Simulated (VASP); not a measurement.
# Hf (Im-3m) in VASP: a series of runs, part 2 of 2

VASP 6.6.1. The steps go on from the part before.

## 4. Single point, PBE

INCAR reads:

```
SYSTEM = Hf
PREC = Accurate
ENCUT = 520
EDIFF = 1E-7
ISMEAR = -1
SIGMA = 0.28
LREAL = .False.
LASPH = .True.
NELM = 100
ALGO = Normal
ISIF = 2
LWAVE = .False.
LCHARG = .True.
GGA = PE
LELF = .True.
LVHAR = .True.
NBANDS = 11
```

KPOINTS reads:

```
regular mesh
0
Gamma
  16 16 16
  0 0 0
```

POSCAR reads:

```
Hf
1.0
   -1.7735988343      1.7735988343      1.7735988343
    1.7735988343     -1.7735988343      1.7735988343
    1.7735988343      1.7735988343     -1.7735988343
Hf
1
Direct
    0.0000000000      0.0000000000      0.0000000000
```

Potentials or basis: VASP PAW PBE potentials, release 64 (Hf_pv).

Launch:

```sh
$ cat potpaw_PBE.64/Hf_pv/POTCAR > POTCAR
$ mpirun -np 1 vasp_std > vasp.out
```

OUTCAR:

```text
SYSTEM = Hf
   PREC = Accurate
   ENCUT = 520
   EDIFF = 1E-7
   ISMEAR = -1
   LREAL = .False.
   LASPH = .True.
   NELM = 100
   ISIF = 2
   GGA = PE

 ion  position               nearest neighbor table
   1  0.000  0.000  0.000-

  LATTYP: Found a body centered cubic cell.
 ALAT       =     3.5471976686

  Lattice vectors:

 A1 = (  -1.7735988343,   1.7735988343,   1.7735988343)
 A2 = (   1.7735988343,  -1.7735988343,   1.7735988343)
 A3 = (   1.7735988343,   1.7735988343,  -1.7735988343)

Analysis of symmetry for initial positions (statically):
=====================================================================
 Subroutine PRICEL returns:
 Original cell was already a primitive cell.

 Routine SETGRP: Setting up the symmetry group for a
 body centered cubic supercell.

 Subroutine GETGRP returns: Found 48 space group operations
[... 9 lines left out ...]

 Routine SETGRP: Setting up the symmetry group for a
 body centered cubic supercell.

 Subroutine GETGRP returns: Found 48 space group operations
[... 11 lines left out ...]
                                     Primitive cell

  volume of cell :      22.3165

  direct lattice vectors                    reciprocal lattice vectors
    -1.773598834  1.773598834  1.773598834     0.000000000  0.281912680  0.281912680
     1.773598834 -1.773598834  1.773598834     0.281912680  0.000000000  0.281912680
     1.773598834  1.773598834 -1.773598834     0.281912680  0.281912680  0.000000000

  length of vectors
     3.071963293  3.071963293  3.071963293     0.398684735  0.398684735  0.398684735

  position of ions in fractional coordinates (direct lattice)
     0.000000000  0.000000000  0.000000000

  ion indices of the primitive-cell ions
   primitive index   ion index
                 1           1

----------------------------------------------------------------------------------------

[... 85 lines left out ...]
   EFERMI_NEDOS =   21; number of points for ismear=-14 and -15
   IALGO  =     38    algorithm
   IMIX   =      4    mixing-type and parameters
     AMIX     =   0.40;   BMIX     =  1.00
     AMIX_MAG =   1.60;   BMIX_MAG =  1.00
  volume/ion in A,a.u.               =      22.32       150.60
  Fermi-wavevector in a.u.,A,eV,Ry     =   1.252755  2.367363 21.352913  1.569395
  Thomas-Fermi vector in A             =   2.386640
   LORBIT       =      0    0 simple, 1 ext, 2 COOP (PROOUT), +10 PAW based schemes
   GGA     = PE    functional components
   LHFCALC =     F    Hartree Fock is set to
   AEXX    =    0.0000 exact exchange contribution
   IVDW    =     0    specifies the selected vdW correction
   LEPSILON=     F    determine dielectric tensor
   LRPA    =     F    only Hartree local field effects (RPA)
 non-spin polarized calculation
  energy-cutoff  :      520.00
  volume of cell :       22.32
 maximum number of plane-waves:       616
   NGX = 11   NGY = 11   NGZ = 11

 number of electron      10.0000001 magnetization

 Free energy of the ion-electron system (eV)
  ---------------------------------------------------
  ext. energy  EPLUGINS =         0.00000000
  ---------------------------------------------------
  free energy    TOTEN  =        -9.97919545 eV

  energy without entropy =       -9.54737116  energy(sigma->0) =       -9.76328331

 E-fermi :   4.6052     XC(G=0): -11.2938

 val. band max:        4.5786731803   @ k =   0.2500   0.2500   0.0000
 cond. band min:       4.6152263060   @ k =   0.3125   0.0000   0.0000
 fundamental gap:      0.0365531257
 Fermi energy:         4.6052273679

 k-point     1 :       0.0000    0.0000    0.0000
  band No.  band energies     occupation
      1     -25.2204      2.00000
      2     -25.2204      2.00000
      3     -25.2204      2.00000
      4      -2.4529      2.00000
      5       6.1282      0.00865
      6       6.1282      0.00865
      7       6.1282      0.00865
      8       8.9160      0.00000
      9       8.9160      0.00000
     10      17.8879      0.00000
     11      17.8879      0.00000
[... 309 lines left out ...]
 k-point    24 :       0.2500    0.1875    0.0000
  band No.  band energies     occupation
      1     -25.8686      2.00000
      2     -25.4880      2.00000
      3     -25.2908      2.00000
      4       1.4270      1.99998
      5       4.1367      1.68406
      6       4.6372      0.94295
      7       8.3336      0.00000
      8       9.6418      0.00000
      9      11.0688      0.00000
     10      15.6195      0.00000
     11      17.8899      0.00000

 [... further k-points ...]
[... 5 lines left out ...]
  --------------------------------------------------------------------------------------
  -------------------------------------------------------------------------------------
  Total        0.1922673      0.1922673      0.1922673      0.0000000      0.0000000      0.0000000
  in kB       13.8035208     13.8035208     13.8035208      0.0000000      0.0000000      0.0000000
  external PRESSURE =      13.8035208 kB  Pullay stress =       0.0000000 kB

 VOLUME and BASIS-vectors are now :
 -----------------------------------------------------------------------------
  energy-cutoff  :      520.00
  volume of cell :       22.32
      direct lattice vectors                 reciprocal lattice vectors
    -1.773598834  1.773598834  1.773598834     0.000000000  0.281912680  0.281912680
     1.773598834 -1.773598834  1.773598834     0.281912680  0.000000000  0.281912680
     1.773598834  1.773598834 -1.773598834     0.281912680  0.281912680  0.000000000

 POSITION                                       TOTAL-FORCE (eV/Angst)
 -----------------------------------------------------------------------------------
      0.00000      0.00000      0.00000         0.000000     -0.000000      0.000000
 -----------------------------------------------------------------------------------
    total drift:                               -0.000000      0.000000      0.000000

  FREE ENERGIE OF THE ION-ELECTRON SYSTEM (eV)
  ---------------------------------------------------
  free  energy   TOTEN  =        -9.9791954530 eV

  energy  without entropy=       -9.5473711611  energy(sigma->0) =       -9.76328331
```

OSZICAR:

```text
N       E                     dE             d eps       ncg     rms          rms(c)
DAV:   1     0.124737624609E+02    0.12474E+02   -0.57100E+03  3214   0.841E+02
DAV:   2    -0.985584480439E+01   -0.22330E+02   -0.21582E+02  3986   0.154E+02
DAV:   3    -0.103124445373E+02   -0.45660E+00   -0.44960E+00  3958   0.149E+01
DAV:   4    -0.103142880093E+02   -0.18435E-02   -0.18431E-02  3618   0.119E+00
DAV:   5    -0.103142985276E+02   -0.10518E-04   -0.10518E-04  4136   0.754E-02    0.453E+01
DAV:   6    -0.100641840756E+02    0.25011E+00   -0.20923E-01  3517   0.342E+00    0.266E+01
DAV:   7    -0.998327043579E+01    0.80914E-01   -0.29890E-01  3589   0.396E+00    0.117E+00
DAV:   8    -0.997917458114E+01    0.40959E-02   -0.20738E-02  3577   0.105E+00    0.130E-01
DAV:   9    -0.997919128421E+01   -0.16703E-04   -0.25285E-04  4131   0.147E-01    0.501E-02
DAV:  10    -0.997919539127E+01   -0.41071E-05   -0.19073E-05  3770   0.351E-02    0.322E-02
DAV:  11    -0.997919546280E+01   -0.71531E-07   -0.21883E-06  3787   0.113E-02    0.192E-03
DAV:  12    -0.997919545303E+01    0.97748E-08   -0.33561E-08  2330   0.179E-03
   1 F= -.99791955E+01 E0= -.97632833E+01  d E =-.431824E+00
```

stdout:

```text
POSCAR found type information on POSCAR Hf
 POSCAR found :  1 types and       1 ions
 scaLAPACK will be used
 LDA part: xc-table for (Slater+PW92), standard interpolation
 POSCAR, INCAR and KPOINTS ok, starting setup
 FFT: planning ... GRIDC
 FFT: planning ... GRID_SOFT
 FFT: planning ... GRID
 WAVECAR not read
 entering main loop
```

It took 34 s on 1 thread of Intel Xeon 6975P-C, shared host; peak memory 0.16 GiB.

Results:

- Free energy: -9.9792 eV
- Pressure: 1.4 GPa
- Band gap on the k mesh: zero (band 5 reaches 6.13 eV, above the bottom of band 6 at 3.85 eV)

Caveat: spin-orbit coupling is left out, which moves the levels of the heavy elements.

## 5. Single point, PBE

INCAR reads:

```
  ALGO = Normal
  EDIFF = 1E-7
  ENCUT = 520
  GGA = PE
  ISIF = 2
  ISMEAR = -5
  LASPH = T
  LCHARG = F
  LREAL = F
  LWAVE = F
  NBANDS = 11
  NELM = 60
  PREC = Accurate
  SIGMA = 0.1
```

KPOINTS reads:

```
k-points
0
Gamma
  16 16 16
```

POSCAR is that of step 4.

Launch:

```sh
$ cat potpaw_PBE.64/Hf_pv/POTCAR > POTCAR
$ mpirun -np 1 vasp_std > vasp.out
```

Run time: 43 s. Hardware: 1 thread of Intel Xeon 6975P-C, shared host; peak memory 0.17 GiB.

It converged, with:

* Free energy: -9.7435 eV
* Pressure: -0.5 GPa
* Band gap on the k mesh: zero (band 5 reaches 6.12 eV, above the bottom of band 6 at 3.85 eV)

Levels at points of the mesh, in eV from the Fermi level:
| k point | band 3 | band 4 | band 5 | band 6 | band 7 | band 8 |
| --- | --- | --- | --- | --- | --- | --- |
| (0.00, 0.00, 0.00) | -29.82 | -7.04 | 1.53 | 1.53 | 1.53 | 4.32 |
| (0.50, 0.00, 0.00) | -29.83 | -3.38 | -0.49 | 1.08 | 4.15 | 5.16 |
| (0.50, 0.50, 0.50) | -30.40 | -2.58 | -2.58 | 6.80 | 6.80 | 6.80 |

Caveat: spin-orbit coupling is left out, which moves the levels of the heavy elements; tetrahedron occupations give inexact forces and stress in metals.

## 6. Relaxation of cell and atoms, PBE

This run uses another cell than the first one, of 21.79 Å³/atom, 0.976 times its volume.

INCAR reads:

```
SYSTEM = Hf
PREC = Accurate ; ENCUT = 600
EDIFF = 1E-7 ; ISMEAR = -1
SIGMA = 0.08 ; LREAL = .FALSE.
LASPH = .TRUE. ; NELM = 100
ALGO = Normal ; ISIF = 3
LWAVE = .FALSE. ; LCHARG = .FALSE.
GGA = PE ; IBRION = 2
NSW = 100 ; EDIFFG = -0.005
```

KPOINTS reads:

```
regular mesh
0
G
  16 16 16
  0 0 0
```

POSCAR reads:

```
Hf
1.0
   -1.7595080945      1.7595080945      1.7595080945
    1.7595080945     -1.7595080945      1.7595080945
    1.7595080945      1.7595080945     -1.7595080945
Hf
1
Direct
    0.0000000000      0.0000000000      0.0000000000
```

Potentials or basis: VASP PAW PBE potentials, release 64 (Hf_pv).

Launch:

```sh
$ cat potpaw_PBE.64/Hf_pv/POTCAR > POTCAR
$ mpirun -np 1 vasp_std > vasp.out
```

Run time: 69 s. Hardware: 1 thread of Intel Xeon 6975P-C, shared host; peak memory 0.18 GiB.

Results (log left out):

* Free energy: -9.7637 eV
* Relaxed volume: 22.24 Å³/atom
* Relaxed cell: a = 3.069 Å, b = 3.069 Å, c = 3.069 Å, α = 109.47°, β = 109.47°, γ = 109.47°
* Space group after relaxing (to 0.05 Å): Im-3m (No. 229)
* Energy gained by relaxing: 3.0 meV/atom
* Ionic steps: 3
* Pressure after relaxing: 0.0 GPa
* Band gap on the k mesh: zero (band 5 reaches 6.15 eV, above the bottom of band 6 at 3.87 eV)

Step by step:
```tsv
step	energy change (eV)	largest force (eV/Å)	pressure (GPa)	volume (Å³)
1	0.0000	0.0000	2.14	21.79
2	0.0002	0.0000	-2.06	22.72
3	-0.0030	0.0000	0.00	22.24
```

Final structure:
```
Hf
1.0
    -1.77165    1.77165    1.77165
     1.77165   -1.77165    1.77165
     1.77165    1.77165   -1.77165
Hf
1
Cartesian
  0.0000 0.0000 0.0000
```

Levels at points of the mesh, in eV from the Fermi level:
```csv
k point,band 2,band 3,band 4,band 5,band 6,band 7,band 8,band 9
"(0.00, 0.00, 0.00)",-29.81,-29.81,-7.05,1.54,1.54,1.54,4.34,4.34
"(0.50, 0.00, 0.00)",-30.08,-29.81,-3.39,-0.50,1.09,4.17,5.18,7.66
"(0.50, 0.50, 0.50)",-30.39,-30.39,-2.59,-2.59,6.83,6.83,6.83,7.28
```

Caveat: spin-orbit coupling is left out, which moves the levels of the heavy elements.

## 7. The runs side by side

| task | cell | cutoff (eV) | smearing | gap on the mesh (eV) | pressure (GPa) |
| --- | --- | --- | --- | --- | --- |
| single point | a = 3.072 Å, angles 109.5°, 1 atom | 520 | methfessel-paxton 0.15 eV | none | -0.6 |
| single point | a = 3.072 Å, angles 109.5°, 1 atom | 520 | fermi-dirac 0.15 eV | none | 0.2 |
| single point | a = 3.072 Å, angles 109.5°, 1 atom | 520 | fermi-dirac 0.28 eV | none | 1.4 |
| single point | a = 3.072 Å, angles 109.5°, 1 atom | 520 | tetrahedron | none | -0.5 |
| relaxation of cell and atoms | relaxed from a = 3.048 Å, angles 109.5°, 1 atom | 600 | fermi-dirac 0.08 eV | none | 0.0 |

Alike in all rows: level PBE; potentials or basis VASP PAW PBE potentials, release 64 (Hf_pv); no spin polarisation; k mesh 16 × 16 × 16.

Every run on the cell as given and a fine mesh finds a metal.

Caveats: spin-orbit coupling is left out, which moves the levels of the heavy elements; tetrahedron occupations give inexact forces and stress in metals (some runs).

Total energies depend on the potentials used, so only differences within one code and one set of settings carry meaning.
